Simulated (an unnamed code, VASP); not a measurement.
Fe: VASP beside the unnamed code

```
Fe
1.0
    -1.39359    1.39359    1.39359
     1.39359   -1.39359    1.39359
     1.39359    1.39359   -1.39359
Fe
1
Direct
  0.00000 0.00000 0.00000
```

Alike in both runs: functional PBEsol; k mesh 25 × 25 × 25; occupations fermi-dirac, width 0.05 eV; collinear spin.

The unnamed code relaxed the structure, and its values are those at the end. VASP's run is a single point on that final structure, the one shown.

```csv
,VASP,unnamed code
version,VASP 6.6.1,unnamed code
potentials or method,"VASP PAW PBE potentials, release 64 (Fe)","PAW with the unnamed code's default frozen-core files, scalar-relativistic"
plane-wave cutoff (eV),520,420
valence electrons in the cell,8,16
```

```tsv
	VASP	unnamed code	unnamed code less VASP
pressure (GPa)	0.0	0.0	+0.03
net moment per atom (μB)	2.11	2.10	-0.011
size of the moment on the site where the two differ most (μB)	2.09	2.12	+0.034
```

VASP's potentials were made for PBE, not for PBEsol. Site moments also hang on the region over which each program counts them. VASP's potentials hold 8 valence electrons a cell and the unnamed code's 16, so a difference there can come from the potentials and not from the codes.

Run times:

|  | VASP | unnamed code |
| --- | --- | --- |
| wall time | not given | 23 s |
| run on | 1 core | 4 threads |
| processor | AMD EPYC 9R45 (Zen 5) | Arm Neoverse V1 |
| launch command | `mpirun -np 1 vasp_std > vasp.out` | `dft run input.yaml --threads 4 --pin off --max-ram 10240MiB --backend cpu --events-out ev --progress --plain --runs-dir out` |

Each time is that of a single run on a shared host, so it is rough. The unnamed code's time covers its whole relaxation, of 6 steps. The unnamed code was a development build.
